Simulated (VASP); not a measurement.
The system is AlP.

```
CELL_PARAMETERS angstrom
0.00000 2.76137 2.76137
2.76137 0.00000 2.76137
2.76137 2.76137 0.00000
ATOMIC_POSITIONS crystal
P 0.75000 0.75000 0.75000
Al 0.00000 0.00000 0.00000
```

Base run:

| Item | Value |
| --- | --- |
| Program | VASP 6.6.1 |
| Functional | LDA |
| Potentials or basis | VASP PAW LDA potentials, release 64 (P, Al) |
| Cutoff | 500 eV |
| k mesh | 8 × 8 × 8 |
| Occupations | fermi-dirac, width 0.05 eV |
| Spin | no spin polarisation |

Its results: band gap on the k mesh 1.50 eV, indirect (least direct gap 2.83 eV); pressure -3.9 GPa.

Task: The run is repeated on the same cell with these changes: functional from LDA to PBE; potentials or basis from VASP PAW LDA potentials, release 64 (P, Al) to VASP PAW PBE potentials, release 64 (P, Al). What comes out?

Result: Band gap on the k mesh 1.65 eV, indirect (least direct gap 3.01 eV); pressure -0.8 GPa.

A k mesh can miss the band edges.

Wall time of the runs with 2 atoms in the input: LDA single point, 7.7 s; PBE single point, 8.9 s. They ran on one MPI rank of Intel Xeon Platinum 8375C (Ice Lake). Launch command: `mpirun -np 1 vasp_std > vasp.out`. Each time covers all that its run computed. The hosts were shared, so the times are rough.
